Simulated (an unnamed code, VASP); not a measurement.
**Two plane-wave programs on MoN2**

Contents of INCAR:

```
SYSTEM = MoN2
PREC = Accurate
ENCUT = 520
EDIFF = 1E-6
ISMEAR = -1
SIGMA = 0.05
LREAL = .FALSE.
LASPH = .TRUE.
NELM = 100
ALGO = Normal
ISIF = 2
LWAVE = .FALSE.
LCHARG = .FALSE.
GGA = PE
NBANDS = 33
```

Contents of KPOINTS:

```
regular mesh
0
G
  6 6 10
  0 0 0
```

Contents of POSCAR:

```
MoN2
1.0
    4.3480530000      0.0000000000      0.0000000000
    0.0000000000      4.3480530000      0.0000000000
    0.0000000000      0.0000000000      2.7674600000
Mo N
2 4
Direct
    0.0054570000      0.0144110000     -0.0105480000
    0.5038170000      0.5032590000     -0.0019910000
    0.6157790000      0.8857110000      0.4952830000
    0.3834860000      0.1159040000      0.4976280000
    0.1069550000      0.6130240000      0.5085940000
    0.8778680000      0.3894000000      0.4879290000
```

Contents of input.yaml:

```yaml
crystal:
  lattice:
    - [4.348053, 0.0, 0.0]
    - [0.0, 4.348053, 0.0]
    - [0.0, 0.0, 2.76746]
  atoms:
    - { symbol: Mo, position: [0.005457, 0.014411, -0.010548] }
    - { symbol: Mo, position: [0.503817, 0.503259, -0.001991] }
    - { symbol: "N", position: [0.615779, 0.885711, 0.495283] }
    - { symbol: "N", position: [0.383486, 0.115904, 0.497628] }
    - { symbol: "N", position: [0.106955, 0.613024, 0.508594] }
    - { symbol: "N", position: [0.877868, 0.3894, 0.487929] }
hamiltonian:
  xc: pbe
  pseudopotentials: { kind: paw }
kpoints:
  mp_grid: { grid: [6, 6, 10] }
scf:
  occupations: { method: fermi_dirac, width: 0.05 }
output:
  forces: true
  stress: true
  eigenvalues: true
```

Change from the starting cell: atoms moved at random, drawn with an rms of 0.05 Å.

Alike in both runs: task single point; functional PBE; k mesh 6 × 6 × 10; occupations fermi-dirac, width 0.05 eV; no spin polarisation.

|  | VASP | unnamed code |
| --- | --- | --- |
| version | VASP 6.6.1 | unnamed code |
| potentials or method | VASP PAW PBE potentials, release 64 (Mo_sv, N) | unnamed-code PAW |
| plane-wave cutoff (eV) | 520 | 420 |
| valence electrons in the cell | 48 | 48 |

VASP gave:

| Item | Value |
| --- | --- |
| gap on the k mesh at the Fermi level (eV) | none |
| pressure (GPa) | -4.1 |
| traceless stress, the component that is largest in VASP (GPa) | -0.32 |
| rms of the force components (eV/Å) | 0.629 |

Which values does the unnamed code return?

gap on the k mesh at the Fermi level (eV): none; pressure (GPa): -4.6; traceless stress, the component that is largest in VASP (GPa): -0.34; rms of the force components (eV/Å): 0.646.

Atom by atom the forces differ by 0.034 eV/Å (rms over components). A gap of «none» marks a metal or a gap that the smearing closes. With one functional, cell and mesh, what is left measures potentials, basis and numerics.

How long it took:

- unnamed code: 38 s of wall time on 2 threads of an Intel Xeon at 2.5 GHz (Skylake/Cascade Lake), started by `dft run input.yaml --threads 2 --pin off --max-ram 5120MiB --backend cpu --events-out ev --progress --plain --runs-dir out`.

Each run was timed once on a host shared with other jobs, which can slow it. A run may also have computed things that aren't shown. The unnamed code was a development build. These times show the scale of the cost.
